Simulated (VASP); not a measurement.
# ZrC: single point with PBEsol

Crystal: ZrC.

```
Zr C
1.0
     3.34962    0.00000    0.00000
    -1.67481    2.90086    0.00000
     0.00000    0.00000    5.22996
Zr C
2 2
Direct
  0.33333 0.66667 0.25000
  0.66667 0.33333 0.75000
  0.00000 0.00000 0.00000
  0.00000 0.00000 0.50000
```

- Program: VASP 6.6.1
- Task: single point
- Functional: PBEsol
- Potentials or basis: VASP PAW PBE potentials, release 64 (Zr_sv, C)
- Cutoff: 520 eV
- k mesh: 16 × 16 × 9
- Occupations: methfessel-paxton, width 0.05 eV
- Spin: no spin polarisation

| Quantity | Value |
| --- | --- |
| Pressure | 0.4 GPa |
| Band gap on the k mesh | zero (bands 16 and 17 overlap by 1.13 eV) |

Levels at points of the mesh, in eV from the Fermi level:
```
           k point  band 13  band 14  band 15  band 16  band 17  band 18  band 19  band 20
(0.00, 0.00, 0.00)    -2.98    -1.21    -1.21     0.85     1.18     1.18     1.61     1.61
(0.50, 0.00, 0.00)    -3.39    -2.97    -1.64    -0.82     1.50     4.18     4.33     4.36
```

Run time: 87 s on 1 thread of Intel(R) Xeon(R) 6975P-C (Granite Rapids), with other jobs on the host, peak memory 0.28 GiB.

Caveat: the PAW data sets were made with another functional, which shifts forces and pressure a little.
